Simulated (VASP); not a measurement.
# SnTe (Fm-3m) in VASP: vibrations by perturbation theory with PBE

Aim: the vibrations by perturbation theory of SnTe with PBE.

All numbers are computed with VASP 6.6.1; they aren't measurements. Logs are shortened: lines on timing, memory, paths and dates and some standing lists are left out, and cuts for length are marked.

### 1 The cell of the first run

The structure is cubic, space group Fm-3m (No. 225). Conventional cell: a = 6.412 Å, b = 6.412 Å, c = 6.412 Å, α = 90.00°, β = 90.00°, γ = 90.00°. Sn (site symmetry m-3m) has 6 Te at 3.21 Å within 4.2 Å. Te (site symmetry m-3m) has 6 Sn at 3.21 Å within 4.2 Å.

### 2 Vibrations by perturbation theory, PBE

The input, INCAR:

```
PREC = Accurate
ENCUT = 520
EDIFF = 1E-8
ISMEAR = 0
SIGMA = 0.03
LREAL = False
LASPH = True
NELM = 80
ALGO = Normal
ISIF = 2
LWAVE = False
LCHARG = False
GGA = PE
IBRION = 8
NSW = 1
```

The input, KPOINTS:

```
regular mesh
0
Gamma
  10 10 10
```

The input, POSCAR:

```
SnTe
1.0
    0.0000000000      3.2061701262      3.2061701262
    3.2061701262      0.0000000000      3.2061701262
    3.2061701262      3.2061701262      0.0000000000
Sn Te
1 1
Direct
    0.0000000000      0.0000000000      0.0000000000
    0.5000000000      0.5000000000      0.5000000000
```

Potentials or basis: VASP PAW PBE potentials, release 64 (Sn_d, Te).

Run with:

```sh
cat potpaw_PBE.64/Sn_d/POTCAR potpaw_PBE.64/Te/POTCAR > POTCAR
mpirun -np 1 vasp_std > vasp.out
```

OUTCAR:

```text
PREC = Accurate
   ENCUT = 520
   EDIFF = 1E-8
   ISMEAR = 0
   LREAL = False
   LASPH = True
   NELM = 80
   ISIF = 2
   GGA = PE
   IBRION = 8
   NSW = 1

 ion  position               nearest neighbor table
   1  0.000  0.000  0.000-   2 3.21   2 3.21   2 3.21   2 3.21   2 3.21   2 3.21
   2  0.500  0.500  0.500-   1 3.21   1 3.21   1 3.21   1 3.21   1 3.21   1 3.21

  LATTYP: Found a face centered cubic cell.
 ALAT       =     6.4123402524

  Lattice vectors:

 A1 = (   0.0000000000,   3.2061701262,   3.2061701262)
 A2 = (   3.2061701262,   0.0000000000,   3.2061701262)
 A3 = (   3.2061701262,   3.2061701262,   0.0000000000)

Analysis of symmetry for initial positions (statically):
=====================================================================
 Subroutine PRICEL returns:
 Original cell was already a primitive cell.

 Routine SETGRP: Setting up the symmetry group for a
 face centered cubic supercell.

 Subroutine GETGRP returns: Found 48 space group operations
 (whereof 48 operations were pure point group operations)
 out of a pool of 48 trial point group operations.

The static configuration has the point symmetry O_h .

Analysis of symmetry for dynamics (positions and initial velocities):
=====================================================================
 Subroutine PRICEL returns:
 Original cell was already a primitive cell.

 Routine SETGRP: Setting up the symmetry group for a
 face centered cubic supercell.

 Subroutine GETGRP returns: Found 48 space group operations
 (whereof 48 operations were pure point group operations)
 out of a pool of 48 trial point group operations.

The dynamic configuration has the point symmetry O_h .

 Subroutine INISYM returns: Found 48 space group operations
 (whereof 48 operations are pure point group operations),
 and found     1 'primitive' translations

----------------------------------------------------------------------------------------

                                     Primitive cell

  volume of cell :      65.9158

  direct lattice vectors                    reciprocal lattice vectors
     0.000000000  3.206170126  3.206170126    -0.155949304  0.155949304  0.155949304
     3.206170126  0.000000000  3.206170126     0.155949304 -0.155949304  0.155949304
     3.206170126  3.206170126  0.000000000     0.155949304  0.155949304 -0.155949304

  length of vectors
     4.534209276  4.534209276  4.534209276     0.270112118  0.270112118  0.270112118

  position of ions in fractional coordinates (direct lattice)
     0.000000000  0.000000000  0.000000000
     0.500000000  0.500000000  0.500000000

  ion indices of the primitive-cell ions
   primitive index   ion index
                 1           1
                 2           2

----------------------------------------------------------------------------------------

 KPOINTS: regular mesh

Automatic generation of k-mesh.
 Grid dimensions read from file:
 generate k-points for:   10   10   10

 Generating k-lattice:

  Cartesian coordinates                     Fractional coordinates (reciprocal lattice)
    -0.015594930  0.015594930  0.015594930     0.100000000  0.000000000  0.000000000
     0.015594930 -0.015594930  0.015594930     0.000000000  0.100000000  0.000000000
     0.015594930  0.015594930 -0.015594930     0.000000000  0.000000000  0.100000000

  Length of vectors
     0.027011212  0.027011212  0.027011212

  Shift w.r.t. Gamma in fractional coordinates (k-lattice)
     0.000000000  0.000000000  0.000000000

 Subroutine IBZKPT returns following result:
 ===========================================

[... 86 lines left out ...]
--------------------------------------- Ionic step        1  -------------------------------------------

 number of electron      20.0000005 magnetization

 Free energy of the ion-electron system (eV)
  ---------------------------------------------------
  ext. energy  EPLUGINS =         0.00000000
  ---------------------------------------------------
  free energy    TOTEN  =        -7.56496026 eV

  energy without entropy =       -7.56490103  energy(sigma->0) =       -7.56493064

 E-fermi :   6.3375     XC(G=0):  -9.2608

 val. band max:        6.3102553901   @ k =   0.5000   0.0000   0.0000
 cond. band min:       6.3648122605   @ k =   0.5000   0.0000   0.0000
 fundamental gap:      0.0545568704
 Fermi energy:         6.3375338255

 k-point     1 :       0.0000    0.0000    0.0000
  band No.  band energies     occupation
      1     -15.5685      2.00000
      2     -15.5685      2.00000
      3     -15.5655      2.00000
      4     -15.5655      2.00000
      5     -15.5655      2.00000
      6      -6.1073      2.00000
      7       1.4431      2.00000
      8       4.3163      2.00000
      9       4.3163      2.00000
     10       4.3163      2.00000
     11       9.5565      0.00000
     12       9.5565      0.00000
     13       9.5565      0.00000
     14      11.1639      0.00000
[... 377 lines left out ...]
      1     -15.5779      2.00000
      2     -15.5674      2.00000
      3     -15.5661      2.00000
      4     -15.5590      2.00000
      5     -15.5587      2.00000
      6      -5.0359      2.00000
      7      -0.4680      2.00000
      8       2.5958      2.00000
      9       3.1493      2.00000
     10       3.3145      2.00000
     11       9.1964      0.00000
     12       9.9862      0.00000
     13      10.1214      0.00000
     14      10.4167      0.00000

 [... further k-points ...]

------------------------ aborting loop because EDIFF is reached ----------------------------------------

  FORCE on cell =-STRESS in cart. coord.  units (eV):
  Direction    XX          YY          ZZ          XY          YZ          ZX
  --------------------------------------------------------------------------------------
  -------------------------------------------------------------------------------------
  Total       -0.0234561     -0.0234561     -0.0234561      0.0000000      0.0000000      0.0000000
  in kB       -0.5701328     -0.5701328     -0.5701328      0.0000000      0.0000000      0.0000000
  external PRESSURE =      -0.5701328 kB  Pullay stress =       0.0000000 kB

 VOLUME and BASIS-vectors are now :
 -----------------------------------------------------------------------------
  energy-cutoff  :      520.00
  volume of cell :       65.92
      direct lattice vectors                 reciprocal lattice vectors
     0.000000000  3.206170126  3.206170126    -0.155949304  0.155949304  0.155949304
     3.206170126  0.000000000  3.206170126     0.155949304 -0.155949304  0.155949304
     3.206170126  3.206170126  0.000000000     0.155949304  0.155949304 -0.155949304

 POSITION                                       TOTAL-FORCE (eV/Angst)
 -----------------------------------------------------------------------------------
      0.00000      0.00000      0.00000         0.000000      0.000000      0.000000
      3.20617      3.20617      3.20617         0.000000      0.000000     -0.000000
 -----------------------------------------------------------------------------------
    total drift:                               -0.000000      0.000000      0.000000

  FREE ENERGIE OF THE ION-ELECTRON SYSTEM (eV)
  ---------------------------------------------------
  free  energy   TOTEN  =        -7.5649602585 eV

  energy  without entropy=       -7.5649010253  energy(sigma->0) =       -7.56493064

[... ionic steps 2 to 3 ...]

--------------------------------------- Ionic step        4  -------------------------------------------

------------------------ aborting loop because EDIFF is reached ----------------------------------------

[... ionic steps 5 to 6 ...]

--------------------------------------- Ionic step        7  -------------------------------------------

 Free energy of the ion-electron system (eV)
  ---------------------------------------------------
  ---------------------------------------------------
  free energy    TOTEN  =        -0.04857451 eV

  energy without entropy =       -0.04857451

------------------------ aborting loop because EDIFF is reached ----------------------------------------

 INTERNAL STRAIN TENSOR  FOR ION    2  DIRECTION 1   (eV/Angst):
 -----------------------------------------------------------------------------
    -0.00155  0.00000  0.00000
     0.00000  0.00697  0.00000
     0.00000  0.00000  0.00697

 INTERNAL STRAIN TENSOR FOR ION    2 for displacements in x,y,z  (eV/Angst):
          X           Y           Z          XY          YZ          ZX
  --------------------------------------------------------------------------------
  x     0.00000     0.00000     0.00000     0.00000     0.00000     0.00000
  y     0.00000     0.00000     0.00000     0.00000     0.00000     0.00000
  z     0.00000     0.00000     0.00000     0.00000     0.00000     0.00000

 SECOND DERIVATIVES (NOT SYMMETRIZED)
 ------------------------------------
               1X          1Y          1Z          2X          2Y          2Z
  1X     0.451177    0.000000    0.000000   -0.451177    0.000000    0.000000
  1Y     0.000000    0.451177    0.000000    0.000000   -0.451177    0.000000
  1Z     0.000000    0.000000    0.451177    0.000000    0.000000   -0.451177
  2X    -0.468205    0.000000    0.000000    0.468205    0.000000    0.000000
  2Y     0.000000   -0.468205    0.000000    0.000000    0.468205    0.000000
  2Z     0.000000    0.000000   -0.468205    0.000000    0.000000    0.468205

 Eigenvectors and eigenvalues of the dynamical matrix
 ----------------------------------------------------

   1 f  =    0.012512 THz     0.078617 2PiTHz    0.417365 cm-1     0.051747 meV
             X         Y         Z           dx          dy          dz
      0.000000  0.000000  0.000000     0.000000   -0.700864    0.000000
      3.206170  3.206170  3.206170     0.000000   -0.713295    0.000000
[... 21 lines left out ...]
   6 f/i=    1.351230 THz     8.490027 2PiTHz   45.072171 cm-1     5.588234 meV
             X         Y         Z           dx          dy          dz
      0.000000  0.000000  0.000000    -0.713295    0.000000    0.000000
      3.206170  3.206170  3.206170     0.700864    0.000000    0.000000

--------------------------------------------------------------------------------------------------------

 ELASTIC MODULI CONTR FROM IONIC RELAXATION (kBar)
 Direction    XX          YY          ZZ          XY          YZ          ZX
 --------------------------------------------------------------------------------
 XX           0.0000      0.0000      0.0000      0.0000      0.0000      0.0000
 YY           0.0000      0.0000      0.0000      0.0000      0.0000      0.0000
 ZZ           0.0000      0.0000      0.0000      0.0000      0.0000      0.0000
 XY           0.0000      0.0000      0.0000      0.0000      0.0000      0.0000
 YZ           0.0000      0.0000      0.0000      0.0000      0.0000      0.0000
 ZX           0.0000      0.0000      0.0000      0.0000      0.0000      0.0000
 --------------------------------------------------------------------------------
```

Run time: 3.3 min. Hardware: 1 thread of Intel Xeon Platinum 8488C (Sapphire Rapids), shared host; peak memory 0.41 GiB.

Results:

* Highest phonon frequency at Γ, LO-TO splitting left out: 0 cm⁻¹
* Most unstable mode: 45i cm⁻¹

Phonon frequencies in cm⁻¹ (negative: imaginary):
```csv
q point,frequencies
"(0.000, 0.000, 0.000)",-45 -45 -45 0 0 0
```

Caveat: some modes are imaginary; spin-orbit coupling is left out, which moves the levels of the heavy elements.
